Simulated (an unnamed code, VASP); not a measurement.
**Two plane-wave programs on CsCl**

INCAR

```
  ALGO = Normal
  EDIFF = 1E-6
  ENCUT = 500
  GGA = RE
  GGA_COMPAT = False
  ISIF = 2
  ISMEAR = 1
  LASPH = True
  LCHARG = True
  LDAU = True
  LDAUJ = 0 0
  LDAUL = -1 1
  LDAUPRINT = 1
  LDAUTYPE = 2
  LDAUU = 0 5
  LELF = True
  LREAL = False
  LVHAR = True
  LWAVE = False
  NBANDS = 15
  NELM = 200
  PREC = Accurate
  SIGMA = 0.26
```

Contents of KPOINTS:

```
k-points
0
Gamma
  4 4 4
```

The input POSCAR:

```
CsCl
1.0
    0.0000000000      3.5065508129      3.5065508129
    3.5065508129      0.0000000000      3.5065508129
    3.5065508129      3.5065508129      0.0000000000
Cs Cl
1 1
Direct
    0.0000000000      0.0000000000      0.0000000000
    0.5000000000      0.5000000000      0.5000000000
```

Input for the unnamed code:

```yaml
crystal:
  lattice:
    - [0.0, 3.5065508129, 3.5065508129]
    - [3.5065508129, 0.0, 3.5065508129]
    - [3.5065508129, 3.5065508129, 0.0]
  atoms:
    - { symbol: Cs, position: [0.0, 0.0, 0.0] }
    - { symbol: Cl, position: [0.5, 0.5, 0.5] }
basis:
  ecutwfc: 420
kpoints:
  mp_grid: { grid: [4, 4, 4] }
hamiltonian:
  xc: revpbe
  hubbard: { sites: [{ species: Cl, l: p, u_eff: 5.0 }] }
scf:
  occupations: { method: cold, width: 0.26 }
output:
  forces: true
  stress: true
  eigenvalues: true
```

Alike in both runs: task single point; functional revPBE; k mesh 4 × 4 × 4; no spin polarisation; Hubbard terms Cl p U = 5.0 eV.

|  | VASP | unnamed code |
| --- | --- | --- |
| version | VASP 6.6.1 | unnamed code |
| potentials or method | VASP PAW PBE potentials, release 64 (Cs_sv, Cl) | scalar-relativistic, plane waves, PAW |
| plane-wave cutoff (eV) | 500 | 420 |
| occupations | methfessel-paxton of order 1, width 0.26 eV | cold, width 0.26 eV |
| valence electrons in the cell | 16 | 16 |

|  | VASP | unnamed code | unnamed code less VASP |
| --- | --- | --- | --- |
| gap on the k mesh at the Fermi level (eV) | 5.41 | 7.20 | +1.792 |
| least direct gap on the mesh (eV) | 5.43 | 7.32 | +1.887 |
| pressure (GPa) | 1.0 | 1.4 | +0.38 |

VASP's potentials were made for PBE, not for revPBE. The programs project onto different local orbitals, so the same U acts differently, and such runs can settle in different states.

Neither program's run includes spin-orbit coupling.

Run times:

- unnamed code: 4.5 s of wall time on 1 thread (processor not recorded), started by `dft run input.yaml --threads 1 --pin off --max-ram 1331MiB --backend cpu --events-out ev --progress --plain --runs-dir out`.

Each time is that of a single run on a shared host, so it is rough. A run may also have computed things that aren't shown. The unnamed code was a development build. These times show the scale of the cost.
